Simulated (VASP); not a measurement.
# Ti3RhPb (Pm-3m) in VASP: single point with PBE

Aim: the single point of Ti3RhPb with PBE.

Everything below comes from runs of VASP 6.6.1. Logs are shortened: lines on timing, memory, paths and dates and some standing lists are left out, and cuts for length are marked.

### Step 1. The cell of the first run

The structure is cubic, space group Pm-3m (No. 221). The conventional cell has a = 5.016 Å, b = 5.016 Å, c = 5.016 Å, α = 90.00°, β = 90.00°, γ = 90.00°. Within 3.3 Å of Ti (site symmetry 4/mmm) lie 2 Pb at 2.51 Å. Rh (site symmetry m-3m) has 12 Ti at 3.55 Å and 8 Pb at 4.34 Å within 4.7 Å. Pb (site symmetry m-3m) has 6 Ti at 2.51 Å within 3.3 Å.

### Step 2. Single point, PBE

Input file INCAR:

```
PREC = Accurate
ENCUT = 550
EDIFF = 1E-6
ISMEAR = 0
SIGMA = 0.1
LREAL = F
LASPH = T
NELM = 300
ALGO = All
ISIF = 2
LWAVE = F
LCHARG = T
GGA = PE
LVHAR = T
NBANDS = 40
GGA_COMPAT = F
ISEARCH = 1
KPAR = 4
```

Input file KPOINTS:

```
Automatic mesh
0
Gamma
  8 8 8
```

Input file POSCAR:

```
Ti3RhPb
1.0
    5.0159443483      0.0000000000      0.0000000000
    0.0000000000      5.0159443483      0.0000000000
    0.0000000000      0.0000000000      5.0159443483
Ti Rh Pb
3 1 1
Direct
    0.5000000000      0.5000000000      0.0000000000
    0.5000000000      0.0000000000      0.5000000000
    0.0000000000      0.5000000000      0.5000000000
    0.0000000000      0.0000000000      0.0000000000
    0.5000000000      0.5000000000      0.5000000000
```

Potentials or basis: VASP PAW PBE potentials, release 64 (Ti_sv, Rh_pv, Pb_d).

On the command line:

```
> cat potpaw_PBE.64/Ti_sv/POTCAR potpaw_PBE.64/Rh_pv/POTCAR potpaw_PBE.64/Pb_d/POTCAR > POTCAR
> mpirun -np 4 vasp_std > vasp.out
```

OUTCAR:

```text
PREC = Accurate
   ENCUT = 550
   EDIFF = 1E-6
   ISMEAR = 0
   LREAL = F
   LASPH = T
   NELM = 300
   ISIF = 2
   GGA = PE

 ion  position               nearest neighbor table
   1  0.500  0.500  0.000-   5 2.51   5 2.51
   2  0.500  0.000  0.500-   5 2.51   5 2.51
   3  0.000  0.500  0.500-   5 2.51   5 2.51
   4  0.000  0.000  0.000-
   5  0.500  0.500  0.500-   1 2.51   2 2.51   3 2.51   1 2.51   2 2.51   3 2.51

  LATTYP: Found a simple cubic cell.
 ALAT       =     5.0159443483

  Lattice vectors:

 A1 = (   5.0159443483,   0.0000000000,   0.0000000000)
 A2 = (   0.0000000000,   5.0159443483,   0.0000000000)
 A3 = (   0.0000000000,   0.0000000000,   5.0159443483)

Analysis of symmetry for initial positions (statically):
=====================================================================
 Subroutine PRICEL returns:
 Original cell was already a primitive cell.

 Routine SETGRP: Setting up the symmetry group for a
 simple cubic supercell.

 Subroutine GETGRP returns: Found 48 space group operations
 (whereof 48 operations were pure point group operations)
 out of a pool of 48 trial point group operations.

The static configuration has the point symmetry O_h .

Analysis of symmetry for dynamics (positions and initial velocities):
=====================================================================
 Subroutine PRICEL returns:
 Original cell was already a primitive cell.

 Routine SETGRP: Setting up the symmetry group for a
 simple cubic supercell.

 Subroutine GETGRP returns: Found 48 space group operations
 (whereof 48 operations were pure point group operations)
 out of a pool of 48 trial point group operations.

The dynamic configuration has the point symmetry O_h .

 Subroutine INISYM returns: Found 48 space group operations
 (whereof 48 operations are pure point group operations),
 and found     1 'primitive' translations

----------------------------------------------------------------------------------------

                                     Primitive cell

  volume of cell :     126.1996

  direct lattice vectors                    reciprocal lattice vectors
     5.015944348  0.000000000  0.000000000     0.199364253  0.000000000  0.000000000
     0.000000000  5.015944348  0.000000000     0.000000000  0.199364253  0.000000000
     0.000000000  0.000000000  5.015944348     0.000000000  0.000000000  0.199364253

  length of vectors
     5.015944348  5.015944348  5.015944348     0.199364253  0.199364253  0.199364253

  position of ions in fractional coordinates (direct lattice)
     0.500000000  0.500000000  0.000000000
     0.500000000  0.000000000  0.500000000
     0.000000000  0.500000000  0.500000000
     0.000000000  0.000000000  0.000000000
     0.500000000  0.500000000  0.500000000

  ion indices of the primitive-cell ions
   primitive index   ion index
                 1           1
                 2           2
                 3           3
                 4           4
                 5           5

----------------------------------------------------------------------------------------

 KPOINTS: Automatic mesh

Automatic generation of k-mesh.
 Grid dimensions read from file:
 generate k-points for:    8    8    8

 Generating k-lattice:

  Cartesian coordinates                     Fractional coordinates (reciprocal lattice)
     0.024920532  0.000000000  0.000000000     0.125000000  0.000000000  0.000000000
     0.000000000  0.024920532  0.000000000     0.000000000  0.125000000  0.000000000
     0.000000000  0.000000000  0.024920532     0.000000000  0.000000000  0.125000000

  Length of vectors
     0.024920532  0.024920532  0.024920532

  Shift w.r.t. Gamma in fractional coordinates (k-lattice)
     0.000000000  0.000000000  0.000000000

 Subroutine IBZKPT returns following result:
 ===========================================

 Found     35 irreducible k-points:

 Following reciprocal coordinates:
            Coordinates               Weight
  0.000000  0.000000  0.000000      1.000000
  0.125000  0.000000  0.000000      6.000000
  0.250000  0.000000  0.000000      6.000000
  0.375000  0.000000  0.000000      6.000000
  0.500000  0.000000  0.000000      3.000000
  0.125000  0.125000  0.000000     12.000000
[... 16 lines left out ...]
  0.375000  0.375000  0.125000     24.000000
  0.500000  0.375000  0.125000     24.000000
 [... further k-points ...]
   k-points           NKPTS =     35   k-points in BZ     NKDIM =     35   number of bands    NBANDS=     40
   number of dos      NEDOS =    301   number of ions     NIONS =      5
   total plane-waves  NPLWV =  64000
   dimension x,y,z NGX =    40 NGY =   40 NGZ =   40
   dimension x,y,z NGXF=    80 NGYF=   80 NGZF=   80
   ions per type =               3   1   1
   NGX,Y,Z   is equivalent  to a cutoff of  13.26, 13.26, 13.26 a.u.
   NGXF,Y,Z  is equivalent  to a cutoff of  26.51, 26.51, 26.51 a.u.
 SYSTEM =  unknown system
   PREC   = accura    normal or accurate (medium, high low for compatibility)
   ISTART =      0    job   : 0-new  1-cont  2-samecut
   ICHARG =      2    charge: 1-file 2-atom 10-const
   ISPIN  =      1    spin polarized calculation?
   LNONCOLLINEAR =      F non collinear calculations
   LSORBIT =      F    spin-orbit coupling
   LASPH  =      T    aspherical Exc in radial PAW
   ENCUT  =  550.0 eV  40.42 Ry    6.36 a.u.   9.59  9.59  9.59*2*pi/ulx,y,z
   NELM   =    300;   NELMIN=  2; NELMDL= -5     # of ELM steps
   EDIFF  = 0.1E-05   stopping-criterion for ELM
   LREAL  =      F    real-space projection
   EDIFFG = 0.1E-04   stopping-criterion for IOM
   NSW    =      0    number of steps for IOM
   IBRION =     -1    ionic relax: 0-MD 1-quasi-New 2-CG
   NFREE  =      0    steps in history (QN), initial steepest desc. (CG)
   ISIF   =      2    stress and relaxation
   ISYM   =      2    0-nonsym 1-usesym 2-fastsym
   POTIM  = 0.5000    time-step for ionic-motion
   TEBEG  =    0.0;   TEEND  =   0.0 temperature during run
   PSTRESS=    0.0 pullay stress
   NELECT =      65.0000    total number of electrons
   NUPDOWN=      -1.0000    fix difference up-down
   EMIN   =  10.00;   EMAX   =-10.00  energy-range for DOS
   EFERMI =   0.00;   METHOD = LEGACY
   ISMEAR =     0;   SIGMA  =   0.10  broadening in eV -4-tet -1-fermi 0-gaus
   EFERMI_NEDOS =   21; number of points for ismear=-14 and -15
   IALGO  =     58    algorithm
   IMIX   =      4    mixing-type and parameters
     AMIX     =   0.40;   BMIX     =  1.00
     AMIX_MAG =   1.60;   BMIX_MAG =  1.00
  volume/ion in A,a.u.               =      25.24       170.33
  Fermi-wavevector in a.u.,A,eV,Ry     =   1.312280  2.479850 23.430311  1.722079
  Thomas-Fermi vector in A             =   2.442683
   LORBIT       =      0    0 simple, 1 ext, 2 COOP (PROOUT), +10 PAW based schemes
   GGA     = PE    functional components
   LHFCALC =     F    Hartree Fock is set to
   AEXX    =    0.0000 exact exchange contribution
   IVDW    =     0    specifies the selected vdW correction
   LEPSILON=     F    determine dielectric tensor
   LRPA    =     F    only Hartree local field effects (RPA)
 non-spin polarized calculation
 Gauss-broadening in eV      SIGMA  =   0.10
  energy-cutoff  :      550.00
  volume of cell :      126.20
 maximum number of plane-waves:      3747
 NGX is ok and might be reduce to    40

 number of electron      64.9999988 magnetization

 Free energy of the ion-electron system (eV)
  ---------------------------------------------------
  ext. energy  EPLUGINS =         0.00000000
  ---------------------------------------------------
  free energy    TOTEN  =       -26.62245334 eV

  energy without entropy =      -26.55382618  energy(sigma->0) =      -26.58813976

 E-fermi :   5.3764     XC(G=0): -10.0362

 val. band max:        5.3757017354   @ k =   0.2500   0.1250   0.1250
 cond. band min:       5.3820089159   @ k =   0.2500   0.1250   0.0000
 fundamental gap:      0.0063071805
 Fermi energy:         5.3764379223

 k-point     1 :       0.0000    0.0000    0.0000
  band No.  band energies     occupation
      1     -52.1442      2.00000
      2     -52.1348      2.00000
      3     -52.1348      2.00000
      4     -39.8311      2.00000
      5     -39.8311      2.00000
      6     -39.8311      2.00000
[... 32 lines left out ...]
     39       6.7560      0.00000
     40       6.7599      0.00000

 k-point     2 :       0.1250    0.0000    0.0000
  band No.  band energies     occupation
      1     -52.1439      2.00000
      2     -52.1350      2.00000
      3     -52.1348      2.00000
      4     -39.8311      2.00000
      5     -39.8311      2.00000
      6     -39.8311      2.00000
[... 32 lines left out ...]
     39       6.6729      0.00000
     40       6.7555      0.00000

 k-point     3 :       0.2500    0.0000    0.0000
  band No.  band energies     occupation
      1     -52.1429      2.00000
      2     -52.1355      2.00000
      3     -52.1348      2.00000
      4     -39.8311      2.00000
      5     -39.8311      2.00000
      6     -39.8311      2.00000
[... 32 lines left out ...]
     39       6.5654      0.00000
     40       6.7707      0.00000

 k-point     4 :       0.3750    0.0000    0.0000
  band No.  band energies     occupation
      1     -52.1417      2.00000
      2     -52.1363      2.00000
      3     -52.1348      2.00000
      4     -39.8312      2.00000
      5     -39.8311      2.00000
      6     -39.8311      2.00000
[... 32 lines left out ...]
     39       6.5502      0.00000
     40       6.6449      0.00000
[... 772 lines left out ...]
     39       6.5448      0.00000
     40       6.6144      0.00000

 k-point    23 :       0.3750    0.3750    0.1250
  band No.  band energies     occupation
      1     -52.1391      2.00000
      2     -52.1364      2.00000
      3     -52.1359      2.00000
      4     -39.8312      2.00000
      5     -39.8312      2.00000
      6     -39.8311      2.00000
[... 32 lines left out ...]
     39       6.5697      0.00000
     40       6.6255      0.00000

 k-point    24 :       0.5000    0.3750    0.1250
  band No.  band energies     occupation
      1     -52.1385      2.00000
      2     -52.1367      2.00000
      3     -52.1361      2.00000
      4     -39.8312      2.00000
      5     -39.8312      2.00000
      6     -39.8311      2.00000
[... 32 lines left out ...]
     39       6.5047      0.00000
     40       6.6523      0.00000

 [... further k-points ...]

------------------------ aborting loop because EDIFF is reached ----------------------------------------

  FORCE on cell =-STRESS in cart. coord.  units (eV):
  Direction    XX          YY          ZZ          XY          YZ          ZX
  --------------------------------------------------------------------------------------
  -------------------------------------------------------------------------------------
  Total        0.0152676      0.0152676      0.0152676      0.0000000     -0.0000000     -0.0000000
  in kB        0.1938308      0.1938308      0.1938308      0.0000000     -0.0000000     -0.0000000
  external PRESSURE =       0.1938308 kB  Pullay stress =       0.0000000 kB

 VOLUME and BASIS-vectors are now :
 -----------------------------------------------------------------------------
  energy-cutoff  :      550.00
  volume of cell :      126.20
      direct lattice vectors                 reciprocal lattice vectors
     5.015944348  0.000000000  0.000000000     0.199364253  0.000000000  0.000000000
     0.000000000  5.015944348  0.000000000     0.000000000  0.199364253  0.000000000
     0.000000000  0.000000000  5.015944348     0.000000000  0.000000000  0.199364253

 POSITION                                       TOTAL-FORCE (eV/Angst)
 -----------------------------------------------------------------------------------
      2.50797      2.50797      0.00000         0.000000      0.000000      0.000000
      2.50797      0.00000      2.50797         0.000000      0.000000      0.000000
      0.00000      2.50797      2.50797         0.000000      0.000000      0.000000
      0.00000      0.00000      0.00000         0.000000      0.000000      0.000000
      2.50797      2.50797      2.50797         0.000000      0.000000      0.000000
 -----------------------------------------------------------------------------------
    total drift:                                0.000000      0.000000     -0.000000

  FREE ENERGIE OF THE ION-ELECTRON SYSTEM (eV)
  ---------------------------------------------------
  free  energy   TOTEN  =       -26.6224533410 eV

  energy  without entropy=      -26.5538152379  energy(sigma->0) =      -26.58813429
```

Run time: 3.7 min. Hardware: 4 MPI ranks of Intel Xeon Platinum 8259CL at 2.50GHz (Skylake/Cascade Lake), shared host; peak memory 0.51 GiB.

Results:

```yaml
Free_energy: -26.6225 eV
Pressure: 0.0 GPa
Band_gap_on_the_k_mesh: zero (an odd number of electrons rules out a gap without spin polarisation)
```

Caveat: spin-orbit coupling is left out, which moves the levels of the heavy elements.
